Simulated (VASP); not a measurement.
**CsI: single point with RPBE**

The system is CsI.

```
Cs I
1.0
     0.00000    3.90508    3.90508
     3.90508    0.00000    3.90508
     3.90508    3.90508    0.00000
Cs I
1 1
Direct
  0.00000 0.00000 0.00000
  0.50000 0.50000 0.50000
```

```json
{
  "Program": "VASP 6.6.1",
  "Task": "single point",
  "Functional": "RPBE",
  "Potentials or basis": "VASP PAW PBE potentials, release 64 (Cs_sv, I)",
  "Cutoff": "500 eV",
  "k mesh": "4 × 4 × 4",
  "Occupations": "gaussian, width 0.065 eV",
  "Spin": "no spin polarisation",
  "Dipole correction": "no",
  "Further INCAR settings": "ALGO = Normal; EDIFF = 1e-06; NBANDS = 15"
}
```

```json
{
  "Pressure": "1.0 GPa",
  "Band gap on the k mesh": "4.19 eV"
}
```

Levels at points of the mesh, in eV from the valence-band top:
```
           k point  band 5  band 6  band 7  band 8  band 9  band 10  band 11  band 12
(0.00, 0.00, 0.00)   -6.81    0.00    0.00    0.00    4.19     5.83     5.83     5.83
(0.50, 0.00, 0.00)   -6.76   -0.72   -0.31   -0.31    6.13     6.55     7.48     7.48
(0.50, 0.50, 0.00)   -6.87   -0.28   -0.09   -0.09    4.70     6.08     7.05     7.44
```

Run time: 12 s on 1 thread of Intel(R) Xeon(R) Platinum 8488C (Sapphire Rapids) (shared host), peak memory 0.23 GiB.

Caveat: the PAW data sets were made with another functional, which shifts forces and pressure a little; spin-orbit coupling is left out, which moves the levels of the heavy elements.
